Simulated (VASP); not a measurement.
Wanted: the native input for a VASP 6.6.1 run.

| Quantity | Value |
| --- | --- |
| Task | single point |
| Functional | r2SCAN |
| Potentials or basis | VASP PAW PBE potentials, release 64 (Te, Sn_d) |
| Cutoff | 520 eV |
| k mesh | 1 × 1 × 1, shifted |
| Occupations | fermi-dirac, width 0.05 eV |
| Spin | no spin polarisation |
| Dipole correction | no |
| Further INCAR settings | LREAL = Auto; ALGO = Normal; EDIFF = 1e-06; NBANDS = 358; ISYM = 0 |

SnTe:

```
Te Sn
1.0
    12.56900    0.00000    0.00000
     0.00000   12.56900    0.00000
     0.00000    0.00000   12.56900
Te Sn
32 32
Direct
  0.25000 0.00000 0.00000
  0.25000 0.00000 0.50000
  0.25000 0.50000 0.00000
  0.25000 0.50000 0.50000
  0.75000 0.00000 0.00000
  0.75000 0.00000 0.50000
  0.75000 0.50000 0.00000
  0.75000 0.50000 0.50000
  0.00000 0.25000 0.00000
  0.00000 0.25000 0.50000
  0.00000 0.75000 0.00000
  0.00000 0.75000 0.50000
  0.50000 0.25000 0.00000
  0.50000 0.25000 0.50000
  0.50000 0.75000 0.00000
  0.50000 0.75000 0.50000
  0.00000 0.00000 0.25000
  0.00000 0.00000 0.75000
  0.00000 0.50000 0.25000
  0.00000 0.50000 0.75000
  0.50000 0.00000 0.25000
  0.50000 0.00000 0.75000
  0.50000 0.50000 0.25000
  0.50000 0.50000 0.75000
  0.25000 0.25000 0.25000
  0.25000 0.25000 0.75000
  0.25000 0.75000 0.25000
  0.25000 0.75000 0.75000
  0.75000 0.25000 0.25000
  0.75000 0.25000 0.75000
  0.75000 0.75000 0.25000
  0.75000 0.75000 0.75000
  0.00000 0.00000 0.00000
  0.00000 0.00000 0.50000
  0.00000 0.50000 0.00000
  0.00000 0.50000 0.50000
  0.50000 0.00000 0.00000
  0.50000 0.00000 0.50000
  0.50000 0.50000 0.00000
  0.50000 0.50000 0.50000
  0.25000 0.25000 0.00000
  0.25000 0.25000 0.50000
  0.25000 0.75000 0.00000
  0.25000 0.75000 0.50000
  0.75000 0.25000 0.00000
  0.75000 0.25000 0.50000
  0.75000 0.75000 0.00000
  0.75000 0.75000 0.50000
  0.25000 0.00000 0.25000
  0.25000 0.00000 0.75000
  0.25000 0.50000 0.25000
  0.25000 0.50000 0.75000
  0.75000 0.00000 0.25000
  0.75000 0.00000 0.75000
  0.75000 0.50000 0.25000
  0.75000 0.50000 0.75000
  0.00000 0.25000 0.25000
  0.00000 0.25000 0.75000
  0.00000 0.75000 0.25000
  0.00000 0.75000 0.75000
  0.50000 0.25000 0.25000
  0.50000 0.25000 0.75000
  0.50000 0.75000 0.25000
  0.50000 0.75000 0.75000
```

These files were run (other wordings do the same):

POSCAR

```
SnTe
1.0
   12.5689980000      0.0000000000      0.0000000000
    0.0000000000     12.5689980000      0.0000000000
    0.0000000000      0.0000000000     12.5689980000
Te Sn
32 32
Direct
    0.2500000000      0.0000000000      0.0000000000
    0.2500000000      0.0000000000      0.5000000000
    0.2500000000      0.5000000000      0.0000000000
    0.2500000000      0.5000000000      0.5000000000
    0.7500000000      0.0000000000      0.0000000000
    0.7500000000      0.0000000000      0.5000000000
    0.7500000000      0.5000000000      0.0000000000
    0.7500000000      0.5000000000      0.5000000000
    0.0000000000      0.2500000000      0.0000000000
    0.0000000000      0.2500000000      0.5000000000
    0.0000000000      0.7500000000      0.0000000000
    0.0000000000      0.7500000000      0.5000000000
    0.5000000000      0.2500000000      0.0000000000
    0.5000000000      0.2500000000      0.5000000000
    0.5000000000      0.7500000000      0.0000000000
    0.5000000000      0.7500000000      0.5000000000
    0.0000000000      0.0000000000      0.2500000000
    0.0000000000      0.0000000000      0.7500000000
    0.0000000000      0.5000000000      0.2500000000
    0.0000000000      0.5000000000      0.7500000000
    0.5000000000      0.0000000000      0.2500000000
    0.5000000000      0.0000000000      0.7500000000
    0.5000000000      0.5000000000      0.2500000000
    0.5000000000      0.5000000000      0.7500000000
    0.2500000000      0.2500000000      0.2500000000
    0.2500000000      0.2500000000      0.7500000000
    0.2500000000      0.7500000000      0.2500000000
    0.2500000000      0.7500000000      0.7500000000
    0.7500000000      0.2500000000      0.2500000000
    0.7500000000      0.2500000000      0.7500000000
    0.7500000000      0.7500000000      0.2500000000
    0.7500000000      0.7500000000      0.7500000000
    0.0000000000      0.0000000000      0.0000000000
    0.0000000000      0.0000000000      0.5000000000
    0.0000000000      0.5000000000      0.0000000000
    0.0000000000      0.5000000000      0.5000000000
    0.5000000000      0.0000000000      0.0000000000
    0.5000000000      0.0000000000      0.5000000000
    0.5000000000      0.5000000000      0.0000000000
    0.5000000000      0.5000000000      0.5000000000
    0.2500000000      0.2500000000      0.0000000000
    0.2500000000      0.2500000000      0.5000000000
    0.2500000000      0.7500000000      0.0000000000
    0.2500000000      0.7500000000      0.5000000000
    0.7500000000      0.2500000000      0.0000000000
    0.7500000000      0.2500000000      0.5000000000
    0.7500000000      0.7500000000      0.0000000000
    0.7500000000      0.7500000000      0.5000000000
    0.2500000000      0.0000000000      0.2500000000
    0.2500000000      0.0000000000      0.7500000000
    0.2500000000      0.5000000000      0.2500000000
    0.2500000000      0.5000000000      0.7500000000
    0.7500000000      0.0000000000      0.2500000000
    0.7500000000      0.0000000000      0.7500000000
    0.7500000000      0.5000000000      0.2500000000
    0.7500000000      0.5000000000      0.7500000000
    0.0000000000      0.2500000000      0.2500000000
    0.0000000000      0.2500000000      0.7500000000
    0.0000000000      0.7500000000      0.2500000000
    0.0000000000      0.7500000000      0.7500000000
    0.5000000000      0.2500000000      0.2500000000
    0.5000000000      0.2500000000      0.7500000000
    0.5000000000      0.7500000000      0.2500000000
    0.5000000000      0.7500000000      0.7500000000
```

INCAR.step1

```
SYSTEM = SnTe
  PREC = Accurate
  ENCUT = 520
  ISMEAR = -1
  SIGMA = 0.05
  LREAL = Auto
  LASPH = .TRUE.
  NELM = 60
  NBANDS = 358
  ISYM = 0
  GGA = PE
  ALGO = Normal
  EDIFF = 1E-4
  LWAVE = .TRUE.
  LCHARG = .FALSE.
  LUSENCCL = .FALSE.
```

INCAR.step2

```
SYSTEM = SnTe
  PREC = Accurate
  ENCUT = 520
  EDIFF = 1E-6
  ISMEAR = -1
  SIGMA = 0.05
  LREAL = Auto
  LASPH = .TRUE.
  NELM = 60
  ALGO = Normal
  ISIF = 2
  LWAVE = .FALSE.
  LCHARG = .FALSE.
  METAGGA = R2SCAN
  LMIXTAU = .TRUE.
  NBANDS = 358
  ISYM = 0
  ISTART = 1
  LUSENCCL = .FALSE.
```

KPOINTS

```
Automatic mesh
0
Gamma
  1 1 1
  0.25 0.25 0.25
```

Potentials or basis: VASP PAW PBE potentials, release 64 (Te, Sn_d).

The run is started by

```sh
$ cat potpaw_PBE.64/Te/POTCAR potpaw_PBE.64/Sn_d/POTCAR > POTCAR
$ cp INCAR.step1 INCAR
$ mpirun -np 1 vasp_std > vasp.out
$ cp INCAR.step2 INCAR
$ mpirun -np 1 vasp_std > vasp.out
```

Results of the run:

```yaml
Pressure: 2.1 GPa
Band_gap_on_the_k_mesh: 0.95 eV
```

Caveat: the PAW data sets were made with another functional, which shifts forces and pressure a little; spin-orbit coupling is left out, which moves the levels of the heavy elements; a shifted mesh leaves out Γ, where band edges can lie.

Run time: 11 min on 1 × NVIDIA H100 80GB with 1 thread of AMD EPYC 7R13 Processor (Zen 3), with other jobs on the host, peak memory 3.4 GiB.
